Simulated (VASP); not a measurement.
Wanted: the native input for a VASP 6.6.1 run.

- Task: single point
- Functional: PBE
- Potentials or basis: VASP PAW PBE potentials, release 64 (B, As)
- Cutoff: 500 eV
- k mesh: 2 × 5 × 5
- Occupations: gaussian, width 0.2 eV
- Spin: no spin polarisation
- Dipole correction: no
- Further INCAR settings: ALGO = Normal; EDIFF = 1e-06; NBANDS = 22

The structure of B5As2 lies in POSCAR:

```
B5As2
1.0
    4.8923367384      0.0000000000      0.0000000000
    0.0000000000      2.7251298211      3.6387379358
    0.0000000000     -2.7251298211      3.6387379358
B As
5 2
Direct
    0.3356234350     -0.0065746243      0.6838125653
    0.6643765650      0.6838125653     -0.0065746243
    0.3356234350      0.6838125653     -0.0065746243
    0.6643765650     -0.0065746243      0.6838125653
    0.0000000000      0.4710326520      0.4710326520
    0.0000000000      0.4148533151      0.9665377810
    0.0000000000      0.9665377810      0.4148533151
```

The cell was generated, and may not be a known phase.

One way to write it, as run:

INCAR

```
PREC = Accurate
ENCUT = 500
EDIFF = 1E-6
ISMEAR = 0
SIGMA = 0.2
LREAL = False
LASPH = True
NELM = 120
ALGO = Normal
ISIF = 2
LWAVE = False
LCHARG = False
GGA = PE
NBANDS = 22
GGA_COMPAT = False
```

KPOINTS

```
regular mesh
0
Gamma
  2 5 5
```

Potentials or basis: VASP PAW PBE potentials, release 64 (B, As).

Run with:

```bash
$ cat potpaw_PBE.64/B/POTCAR potpaw_PBE.64/As/POTCAR > POTCAR
$ mpirun -np 1 vasp_std > vasp.out
```

Results of the run:

```yaml
Pressure: 0.2 GPa
Largest_force: 0.023 eV/Å
Band_gap_on_the_k_mesh: zero (an odd number of electrons rules out a gap without spin polarisation)
```

Caveat: the k points lie up to 0.64 Å⁻¹ apart, too coarse for converged energies and pressures of a metal; an odd number of electrons without spin polarisation forces a metal; a magnetic or distorted state may lie lower.

It took 55 s on 1 thread of Intel Xeon 8481C, on a shared host, peak memory 0.21 GiB.
